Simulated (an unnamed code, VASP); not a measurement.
## Two plane-wave programs on VN2

```
CELL_PARAMETERS angstrom
-2.15075 2.15075 2.49135
2.15075 -2.15075 2.49135
2.15075 2.15075 -2.49135
ATOMIC_POSITIONS crystal
V 0.25000 0.25000 0.00000
V 0.75000 0.75000 0.00000
N 0.11510 0.61510 0.73020
N 0.61510 0.88490 0.50000
N 0.88490 0.38490 0.26980
N 0.38490 0.11510 0.50000
```

Alike in both runs: task single point; functional PBEsol; k mesh 12 × 12 × 12; occupations tetrahedron; no spin polarisation.

|  | VASP | unnamed code |
| --- | --- | --- |
| version | VASP 6.6.1 | unnamed code |
| potentials or method | VASP PAW PBE potentials, release 64 (V_sv, N) | scalar-relativistic, plane waves, PAW |
| plane-wave cutoff (eV) | 520 | 420 |
| valence electrons in the cell | 46 | 46 |

The unnamed code gave:

* gap on the k mesh at the Fermi level (eV): none
* pressure (GPa): -11.7
* traceless stress, the component that is largest in VASP (GPa): -0.51
* rms of the force components (eV/Å): 0.226

Task: Which values does VASP return?

Result: gap on the k mesh at the Fermi level (eV): none; pressure (GPa): -11.0; traceless stress, the component that is largest in VASP (GPa): -0.84; rms of the force components (eV/Å): 0.192.

VASP's potentials were made for PBE, not for PBEsol. Atom by atom the forces differ by 0.034 eV/Å (rms over components). A gap of «none» marks a metal or a gap that the smearing closes. The unnamed code's warnings: band table not solved further, tetrahedron derivatives may miss energy slope.

How long it took:

|  | VASP | unnamed code |
| --- | --- | --- |
| wall time | not given | 15 s |
| run on | 1 core | 1 thread |
| processor | Intel Xeon 8259CL | Intel Xeon Platinum 8259CL (Skylake/Cascade Lake) |
| launch command | `mpirun -np 1 vasp_std > vasp.out` | `dft run input.yaml --threads 1 --pin off --max-ram 2560MiB --backend cpu --events-out ev --progress --plain --runs-dir out` |

Each run was timed once on a shared host, so it is rough. A time includes anything else that the run computed. The unnamed code was a development build. These times show the scale of the cost.
